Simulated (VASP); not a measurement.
# Re2S (Fm-3m) in VASP: single point with r2SCAN+U

Aim: the single point of Re2S with r2SCAN+U.

All numbers are computed with VASP 6.6.1; they aren't measurements. Logs are shortened: lines on timing, memory, paths and dates and some standing lists are left out, and cuts for length are marked.

### Step 1. The cell of the first run

It takes space group Fm-3m (No. 225, cubic). The conventional cell has a = 6.477 Å, b = 6.477 Å, c = 6.477 Å, α = 90.00°, β = 90.00°, γ = 90.00°. Re (site symmetry -43m) has 4 S at 2.80 Å and 6 Re at 3.24 Å within 3.7 Å. S (site symmetry m-3m) has 8 Re at 2.80 Å within 3.7 Å.

### Step 2. Single point, r2SCAN+U

Contents of POSCAR:

```
Re2S
1.0
    0.0000000000      3.2384100000      3.2384100000
    3.2384100000      0.0000000000      3.2384100000
    3.2384100000      3.2384100000      0.0000000000
Re S
2 1
Direct
    0.2500000000      0.2500000000      0.2500000000
    0.7500000000      0.7500000000      0.7500000000
    0.0000000000      0.0000000000      0.0000000000
```

Contents of INCAR.step1:

```
  PREC = Accurate
  ENCUT = 660
  ISMEAR = 0
  SIGMA = 0.022
  LREAL = False
  LASPH = True
  NELM = 200
  LMAXMIX = 4
  LDAU = True
  LDAUTYPE = 2
  LDAUL = 2 -1
  LDAUU = 4 0
  LDAUJ = 0 0
  NBANDS = 17
  GGA = PE
  ALGO = Normal
  EDIFF = 1E-5
  LWAVE = True
  LCHARG = False
  GGA_COMPAT = False
```

Contents of INCAR.step2:

```
  PREC = Accurate
  ENCUT = 660
  EDIFF = 1E-6
  ISMEAR = 0
  SIGMA = 0.022
  LREAL = False
  LASPH = True
  NELM = 200
  ALGO = Normal
  ISIF = 2
  LWAVE = False
  LCHARG = False
  LMAXMIX = 4
  LDAU = True
  LDAUTYPE = 2
  LDAUL = 2 -1
  LDAUU = 4 0
  LDAUJ = 0 0
  LDAUPRINT = 1
  METAGGA = R2SCAN
  LMIXTAU = True
  NBANDS = 17
  ISTART = 1
  GGA_COMPAT = False
```

Contents of KPOINTS:

```
Automatic mesh
0
Gamma
  5 5 5
```

Potentials or basis: VASP PAW PBE potentials, release 64 (Re, S).

Launch:

```
$ cat potpaw_PBE.64/Re/POTCAR potpaw_PBE.64/S/POTCAR > POTCAR
$ cp INCAR.step1 INCAR
$ mpirun -np 1 vasp_std > vasp.out
$ cp INCAR.step2 INCAR
$ mpirun -np 1 vasp_std > vasp.out
```

OUTCAR:

```text
PREC = Accurate
   ENCUT = 660
   EDIFF = 1E-6
   ISMEAR = 0
   LREAL = False
   LASPH = True
   NELM = 200
   ISIF = 2
   METAGGA = R2SCAN
   ISTART = 1

 ion  position               nearest neighbor table
   1  0.250  0.250  0.250-   3 2.80   3 2.80   3 2.80   3 2.80   2 3.24   2 3.24   2 3.24   2 3.24
                             2 3.24   2 3.24
   2  0.750  0.750  0.750-   3 2.80   3 2.80   3 2.80   3 2.80   1 3.24   1 3.24   1 3.24   1 3.24
                             1 3.24   1 3.24
   3  0.000  0.000  0.000-   2 2.80   2 2.80   2 2.80   1 2.80   2 2.80   1 2.80   1 2.80   1 2.80

  LATTYP: Found a face centered cubic cell.
 ALAT       =     6.4768200000

  Lattice vectors:

 A1 = (   0.0000000000,   3.2384100000,   3.2384100000)
 A2 = (   3.2384100000,   0.0000000000,   3.2384100000)
 A3 = (   3.2384100000,   3.2384100000,   0.0000000000)

Analysis of symmetry for initial positions (statically):
=====================================================================
 Subroutine PRICEL returns:
 Original cell was already a primitive cell.

 Routine SETGRP: Setting up the symmetry group for a
 face centered cubic supercell.

 Subroutine GETGRP returns: Found 48 space group operations
 (whereof 48 operations were pure point group operations)
 out of a pool of 48 trial point group operations.

The static configuration has the point symmetry O_h .

Analysis of symmetry for dynamics (positions and initial velocities):
=====================================================================
 Subroutine PRICEL returns:
 Original cell was already a primitive cell.

 Routine SETGRP: Setting up the symmetry group for a
 face centered cubic supercell.

 Subroutine GETGRP returns: Found 48 space group operations
 (whereof 48 operations were pure point group operations)
 out of a pool of 48 trial point group operations.

The dynamic configuration has the point symmetry O_h .

 Subroutine INISYM returns: Found 48 space group operations
 (whereof 48 operations are pure point group operations),
 and found     1 'primitive' translations

[... 166 lines left out ...]
 -0.0000  0.0000  0.0000  0.3846 -0.0000
  0.0000  0.0000  0.0000 -0.0000  0.5382

spin component  2

  0.3846  0.0000 -0.0000 -0.0000  0.0000
  0.0000  0.3846  0.0000  0.0000  0.0000
 -0.0000  0.0000  0.5382  0.0000  0.0000
 -0.0000  0.0000  0.0000  0.3846 -0.0000
  0.0000  0.0000  0.0000 -0.0000  0.5382

 occupancies and eigenvectors

  o =  0.3846  v =  1.0000  0.0000  0.0000  0.0000  0.0000  0.0000  0.0000  0.0000  0.0000  0.0000      0.0000  0.0000  0.0000  0.0000  0.0000  0.0000  0.0000  0.0000  0.0000  0.0000
  o =  0.3846  v =  0.0000  0.0000  0.0000  0.0000  0.0000  1.0000  0.0000  0.0000  0.0000  0.0000      0.0000  0.0000  0.0000  0.0000  0.0000  0.0000  0.0000  0.0000  0.0000  0.0000
  o =  0.3846  v =  0.0000 -0.1680 -0.0000  0.9858  0.0000  0.0000  0.0000  0.0000  0.0000  0.0000      0.0000  0.0000  0.0000  0.0000  0.0000  0.0000  0.0000  0.0000  0.0000  0.0000
  o =  0.3846  v =  0.0000  0.0000  0.0000  0.0000  0.0000  0.0000 -0.1680 -0.0000  0.9858  0.0000      0.0000  0.0000  0.0000  0.0000  0.0000  0.0000  0.0000  0.0000  0.0000  0.0000
  o =  0.3846  v =  0.0000  0.9858  0.0000  0.1680 -0.0000  0.0000  0.0000  0.0000  0.0000  0.0000      0.0000  0.0000  0.0000  0.0000  0.0000  0.0000  0.0000  0.0000  0.0000  0.0000
  o =  0.3846  v =  0.0000  0.0000  0.0000  0.0000  0.0000  0.0000  0.9858  0.0000  0.1680 -0.0000      0.0000  0.0000  0.0000  0.0000  0.0000  0.0000  0.0000  0.0000  0.0000  0.0000
  o =  0.5382  v =  0.0000  0.0000  0.0000  0.0000  0.0000  0.0000 -0.0000  0.9987  0.0000 -0.0504      0.0000  0.0000  0.0000  0.0000  0.0000  0.0000  0.0000  0.0000  0.0000  0.0000
  o =  0.5382  v =  0.0000 -0.0000  0.9987  0.0000 -0.0504  0.0000  0.0000  0.0000  0.0000  0.0000      0.0000  0.0000  0.0000  0.0000  0.0000  0.0000  0.0000  0.0000  0.0000  0.0000
  o =  0.5382  v =  0.0000  0.0000  0.0000  0.0000  0.0000  0.0000  0.0000  0.0504 -0.0000  0.9987      0.0000  0.0000  0.0000  0.0000  0.0000  0.0000  0.0000  0.0000  0.0000  0.0000
  o =  0.5382  v =  0.0000  0.0000  0.0504 -0.0000  0.9987  0.0000  0.0000  0.0000  0.0000  0.0000      0.0000  0.0000  0.0000  0.0000  0.0000  0.0000  0.0000  0.0000  0.0000  0.0000

 number of electron      20.0000001 magnetization

 Free energy of the ion-electron system (eV)
  ---------------------------------------------------
  ext. energy  EPLUGINS =         0.00000000
  ---------------------------------------------------
  free energy    TOTEN  =       -95.67979105 eV

  energy without entropy =      -95.67841853  energy(sigma->0) =      -95.67910479

 E-fermi :   4.1746     XC(G=0): -11.3816

 val. band max:        4.1540267020   @ k =  -0.4000   0.4000   0.0000
 cond. band min:       4.2872608598   @ k =  -0.4000   0.2000   0.0000
 fundamental gap:      0.1332341577
 Fermi energy:         4.1746387680

 k-point     1 :       0.0000    0.0000    0.0000
  band No.  band energies     occupation
      1     -10.8313      2.00000
      2      -1.3851      2.00000
      3      -1.3851      2.00000
      4      -1.3851      2.00000
      5       0.9116      2.00000
      6       0.9116      2.00000
[... 177 lines left out ...]
      4      -0.8297      2.00000
      5       1.6952      2.00000
      6       1.8048      2.00000
[... 9 lines left out ...]
     16       8.2436      0.00000
     17       9.7914      0.00000

------------------------ aborting loop because EDIFF is reached ----------------------------------------

  FORCE on cell =-STRESS in cart. coord.  units (eV):
  Direction    XX          YY          ZZ          XY          YZ          ZX
  --------------------------------------------------------------------------------------
  -------------------------------------------------------------------------------------
  Total      -16.9104360    -16.9104360    -16.9104360     -0.0000000     -0.0000000     -0.0000000
  in kB     -398.8778277   -398.8778277   -398.8778277     -0.0000000     -0.0000000     -0.0000000
  external PRESSURE =    -398.8778277 kB  Pullay stress =       0.0000000 kB

 VOLUME and BASIS-vectors are now :
 -----------------------------------------------------------------------------
  energy-cutoff  :      660.00
  volume of cell :       67.92
      direct lattice vectors                 reciprocal lattice vectors
     0.000000000  3.238410000  3.238410000    -0.154396756  0.154396756  0.154396756
     3.238410000  0.000000000  3.238410000     0.154396756 -0.154396756  0.154396756
     3.238410000  3.238410000  0.000000000     0.154396756  0.154396756 -0.154396756

 POSITION                                       TOTAL-FORCE (eV/Angst)
 -----------------------------------------------------------------------------------
      1.61921      1.61921      1.61921         0.000000      0.000000      0.000000
      4.85762      4.85762      4.85762        -0.000000     -0.000000     -0.000000
      0.00000      0.00000      0.00000        -0.000000      0.000000      0.000000
 -----------------------------------------------------------------------------------
    total drift:                               -0.000000     -0.000000      0.000000

  FREE ENERGIE OF THE ION-ELECTRON SYSTEM (eV)
  ---------------------------------------------------
  free  energy   TOTEN  =       -95.6797910497 eV

  energy  without entropy=      -95.6784185315  energy(sigma->0) =      -95.67910479
```

OUTCAR.step1:

```text
PREC = Accurate
   ENCUT = 660
   ISMEAR = 0
   LREAL = False
   LASPH = True
[... 414 lines left out ...]
      1.61921      1.61921      1.61921        -0.000000     -0.000000      0.000000
      4.85762      4.85762      4.85762         0.000000      0.000000     -0.000000
      0.00000      0.00000      0.00000        -0.000000      0.000000      0.000000
 -----------------------------------------------------------------------------------
    total drift:                               -0.000000     -0.000000      0.000000

  FREE ENERGIE OF THE ION-ELECTRON SYSTEM (eV)
  ---------------------------------------------------
  free  energy   TOTEN  =       -12.3704662688 eV

  energy  without entropy=      -12.3691320719  energy(sigma->0) =      -12.36979917
```

Wall time 4.3 min (1 thread of Intel Xeon 8481C, shared host); peak memory 0.26 GiB.

What came out:

- Free energy: -95.6798 eV
- Pressure: -39.9 GPa
- Band gap on the k mesh: zero (bands 10 and 11 overlap by 1.28 eV)

Eigenvalues of the final occupation matrices:
```tsv
site	spin	trace	eigenvalues
site 1 d	1	2.23	0.38 0.38 0.38 0.54 0.54
site 1 d	2	2.23	0.38 0.38 0.38 0.54 0.54
site 2 d	1	2.23	0.38 0.38 0.38 0.54 0.54
site 2 d	2	2.23	0.38 0.38 0.38 0.54 0.54
```

Caveat: the cell stands under tension; the PAW data sets were made with another functional, which shifts forces and pressure a little; spin-orbit coupling is left out, which moves the levels of the heavy elements; U without spin polarisation on a metal has little footing.

The gap in the log of VASP goes by the Fermi energy; the results here count the filled bands.